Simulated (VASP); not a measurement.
Set up this calculation in VASP 6.6.1, as the native input.

| Item | Value |
| --- | --- |
| Task | single point |
| Functional | PBE |
| Potentials or basis | VASP PAW PBE potentials, release 64 (Ba_sv, Nb_sv, I) |
| Cutoff | 520 eV |
| k mesh | 2 × 2 × 2 |
| Occupations | gaussian, width 0.1 eV |
| Spin | no spin polarisation |
| Dipole correction | no |
| Further INCAR settings | ALGO = Normal; EDIFF = 1e-07; NBANDS = 42 |

The structure of BaNbI6 lies in POSCAR:

```
BaNbI6
1.0
    0.0000000000      6.2096375598      6.2096375598
    6.2096375598      0.0000000000      6.2096375598
    6.2096375598      6.2096375598      0.0000000000
Ba Nb I
1 1 6
Direct
    0.0000000000      0.0000000000      0.0000000000
    0.5000000000      0.5000000000      0.5000000000
    0.7251010567      0.2748989433      0.2748989433
    0.2748989433      0.7251010567      0.2748989433
    0.2748989433      0.2748989433      0.7251010567
    0.2748989433      0.7251010567      0.7251010567
    0.7251010567      0.2748989433      0.7251010567
    0.7251010567      0.7251010567      0.2748989433
```

One way to write it, as run:

INCAR

```
PREC = Accurate
ENCUT = 520
EDIFF = 1E-7
ISMEAR = 0
SIGMA = 0.1
LREAL = F
LASPH = T
NELM = 80
ALGO = Normal
ISIF = 2
LWAVE = F
LCHARG = T
GGA = PE
LELF = T
LVHAR = T
NBANDS = 42
```

KPOINTS

```
Automatic mesh
0
Gamma
  2 2 2
```

Potentials or basis: VASP PAW PBE potentials, release 64 (Ba_sv, Nb_sv, I).

Launch:

```console
$ cat potpaw_PBE.64/Ba_sv/POTCAR potpaw_PBE.64/Nb_sv/POTCAR potpaw_PBE.64/I/POTCAR > POTCAR
$ mpirun -np 1 vasp_std > vasp.out
```

It gave:

```yaml
Pressure: 0.1 GPa
Largest_force: 0.045 eV/Å
Band_gap_on_the_k_mesh: zero (an odd number of electrons rules out a gap without spin polarisation)
```

Caveat: the k points lie up to 0.44 Å⁻¹ apart, too coarse for converged energies and pressures of a metal; spin-orbit coupling is left out, which moves the levels of the heavy elements; an odd number of electrons without spin polarisation forces a metal; a magnetic or distorted state may lie lower.

Run time: 4.8 min on 1 thread of Oxide Virtual Turin-like Processor, with other jobs on the host, peak memory 0.67 GiB.
